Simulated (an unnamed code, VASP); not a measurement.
# Two plane-wave programs on CdS

The input INCAR:

```
  PREC = Accurate
  ENCUT = 500
  EDIFF = 1E-6
  ISMEAR = 0
  SIGMA = 0.02
  LREAL = F
  LASPH = T
  NELM = 120
  ALGO = Normal
  ISIF = 2
  LWAVE = F
  LCHARG = T
  LELF = T
  LVHAR = T
  NBANDS = 16
  GGA_COMPAT = F
```

The input KPOINTS:

```
regular mesh
0
Gamma
  8 8 8
```

Contents of POSCAR:

```
CdS
1.0
    0.0000000000      2.9429534600      2.9429534600
    2.9429534600      0.0000000000      2.9429534600
    2.9429534600      2.9429534600      0.0000000000
Cd S
1 1
Direct
    0.0000000000      0.0000000000      0.0000000000
    0.7500000000      0.7500000000      0.7500000000
```

Input for the unnamed code:

```yaml
crystal:
  lattice:
    - [0.0, 2.94295346, 2.94295346]
    - [2.94295346, 0.0, 2.94295346]
    - [2.94295346, 2.94295346, 0.0]
  atoms:
    - { symbol: Cd, position: [0.0, 0.0, 0.0] }
    - { symbol: S, position: [0.75, 0.75, 0.75] }
basis:
  ecutwfc: 420
kpoints:
  mp_grid: { grid: [8, 8, 8] }
hamiltonian:
  xc: lda
  pseudopotentials: { kind: paw, paw: { folder: soft_1 } }
scf:
  occupations: { method: gaussian, width: 0.02 }
output:
  forces: true
  stress: true
  eigenvalues: true
```

Alike in both runs: task single point; functional LDA; k mesh 8 × 8 × 8; occupations gaussian, width 0.02 eV; no spin polarisation.

|  | VASP | unnamed code |
| --- | --- | --- |
| version | VASP 6.6.1 | unnamed code |
| potentials or method | VASP PAW LDA potentials, release 64 (Cd, S), cutoff 500 eV | scalar-relativistic, plane waves, PAW |
| valence electrons in the cell | 18 | 26 |

The unnamed code gave:

- gap on the k mesh at the Fermi level (eV): 0.81
- least direct gap on the mesh (eV): 0.81
- pressure (GPa): -3.9

Task: What did VASP give for the same quantities?

Result: gap on the k mesh at the Fermi level (eV): 0.83; least direct gap on the mesh (eV): 0.83; pressure (GPa): -3.5.

LDA's correlation is that of Perdew and Zunger in VASP and of Perdew and Wang (1992) in the unnamed code. VASP's potentials hold 18 valence electrons a cell and the unnamed code's 26, so a difference there can come from the potentials and not from the codes.

Cost of the runs:

- unnamed code: 1.3 s of wall time on 2 threads of an Intel Xeon Platinum 8259CL (Skylake/Cascade Lake), started by `dft run input.yaml --threads 2 --pin off --max-ram 6144MiB --backend cpu --events-out ev --progress --plain --runs-dir out`.

Each run was timed once on a shared host, so it is rough. A time includes anything else that the run computed. The unnamed code was a development build. These times show the scale of the cost.
